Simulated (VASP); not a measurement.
Write the native input for VASP 6.6.1 that does the following.

* Task: single point
* Functional: LDA
* Potentials or basis: VASP PAW LDA potentials, release 64 (Co, O)
* Cutoff: 600 eV
* k mesh: 11 × 11 × 11
* Occupations: methfessel-paxton, width 0.15 eV
* Spin: collinear spin, ferromagnetic start
* Starting moments: [2.5, 0.0] μB
* Dipole correction: no
* Further INCAR settings: ALGO = Normal; EDIFF = 1e-06; NBANDS = 18

The structure of CoO lies in POSCAR:

```
CoO
1.0
   -1.4978788897      1.4978788897      2.0931049698
    1.4978788897     -1.4978788897      2.0931049698
    1.4978788897      1.4978788897     -2.0931049698
Co O
1 1
Direct
    0.0000000000      0.0000000000      0.0000000000
    0.5000000000      0.5000000000      0.0000000000
```

These files were run (other wordings do the same):

INCAR

```
ALGO = Normal
EDIFF = 1E-6
ENCUT = 600
GGA = CA
GGA_COMPAT = F
ISIF = 2
ISMEAR = 1
ISPIN = 2
LASPH = T
LCHARG = F
LMAXMIX = 4
LORBIT = 11
LREAL = F
LWAVE = F
MAGMOM = 2.5 0
NBANDS = 18
NELM = 200
PREC = Accurate
SIGMA = 0.15
```

KPOINTS

```
k-points
0
Gamma
  11 11 11
```

Potentials or basis: VASP PAW LDA potentials, release 64 (Co, O).

The run is started by

```sh
$ cat potpaw_LDA.64/Co/POTCAR potpaw_LDA.64/O/POTCAR > POTCAR
$ mpirun -np 1 vasp_std > vasp.out
```

It gave:

The pressure is -18.2 GPa and the net moment is 2.55 μB per cell. The site moments are Co +2.25; O +0.25 μB and the valence electrons inside the program's atomic spheres are Co 7.90; O 4.93.

Caveat: the cell stands under tension; a cell with one magnetic atom can't hold antiferromagnetic order, which such compounds often take.

Run time: 120 s on 1 thread of Intel Xeon 8259CL, on a shared host, peak memory 0.2 GiB.
